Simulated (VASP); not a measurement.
Wanted: the native input for a VASP 6.6.1 run.

```yaml
Task: relaxation of cell and atoms
Functional: r2SCAN
Potentials_or_basis: VASP PAW PBE potentials, release 64 (Se)
Cutoff: 550 eV
k_mesh: 10 × 10 × 10
Occupations: gaussian, width 0.1 eV
Spin: no spin polarisation
Target_pressure: 185 GPa
Dipole_correction: no
Further_INCAR_settings: ALGO = Normal; EDIFF = 1e-07; IBRION = 2; EDIFFG = -0.05; NSW = 80; ISIF = 3
```

The system is Se.

```
Se
1.0
    -1.39416    1.39416    1.39416
     1.39416   -1.39416    1.39416
     1.39416    1.39416   -1.39416
Se
1
Direct
  0.00000 0.00000 0.00000
```

This isn't the form of Se at room conditions, which is trigonal, of chains.

The input as run:

POSCAR

```
Se
1.0
   -1.3941577076      1.3941577076      1.3941577076
    1.3941577076     -1.3941577076      1.3941577076
    1.3941577076      1.3941577076     -1.3941577076
Se
1
Direct
    0.0000000000      0.0000000000      0.0000000000
```

INCAR.step1

```
SYSTEM = Se
  PREC = Accurate
  ENCUT = 550
  ISMEAR = 0
  SIGMA = 0.1
  LREAL = .False.
  LASPH = .True.
  NELM = 120
  GGA = PE
  ALGO = Normal
  EDIFF = 1E-5
  LWAVE = .True.
  LCHARG = .False.
  GGA_COMPAT = .False.
  IBRION = 2
  ISIF = 3
  EDIFFG = -0.005
  NELMIN = 4
  NSW = 100
```

INCAR.step2

```
SYSTEM = Se
  PREC = Accurate
  ENCUT = 550
  EDIFF = 1E-7
  ISMEAR = 0
  SIGMA = 0.1
  LREAL = .False.
  LASPH = .True.
  NELM = 120
  ALGO = Normal
  ISIF = 3
  LWAVE = .False.
  LCHARG = .False.
  METAGGA = R2SCAN
  LMIXTAU = .True.
  IBRION = 2
  NSW = 80
  EDIFFG = -0.05
  PSTRESS = 1850.0
  ISTART = 1
  GGA_COMPAT = .False.
  NELMIN = 4
```

KPOINTS

```
regular mesh
0
Gamma
  10 10 10
  0 0 0
```

Potentials or basis: VASP PAW PBE potentials, release 64 (Se).

Run with:

```bash
$ cat potpaw_PBE.64/Se/POTCAR > POTCAR
$ cp INCAR.step1 INCAR
$ mpirun -np 1 vasp_std > vasp.out
$ cp INCAR.step2 INCAR
$ mpirun -np 1 vasp_std > vasp.out
```

Results of the run:

| Property | Result |
| --- | --- |
| Relaxed volume | 10.86 Å³/atom |
| Relaxed cell | a = 2.417 Å, b = 2.417 Å, c = 2.417 Å, α = 109.47°, β = 109.47°, γ = 109.47° |
| Space group after relaxing (to 0.1 Å) | Im-3m (No. 229) |
| Energy change on relaxing (the run minimises the enthalpy) | -27.5 meV/atom |
| Ionic steps | 3 |
| Pressure after relaxing | 185.0 GPa |
| Band gap on the k mesh | zero (bands 3 and 4 overlap by 15.13 eV) |

Caveat: the cell is relaxed towards a set pressure, so the run minimises the enthalpy, not the energy; the PAW data sets were made with another functional, which shifts forces and pressure a little.

Run time: 65 s on 1 thread of Intel(R) Xeon(R) Processor (Emerald Rapids), on a shared host, peak memory 0.12 GiB.
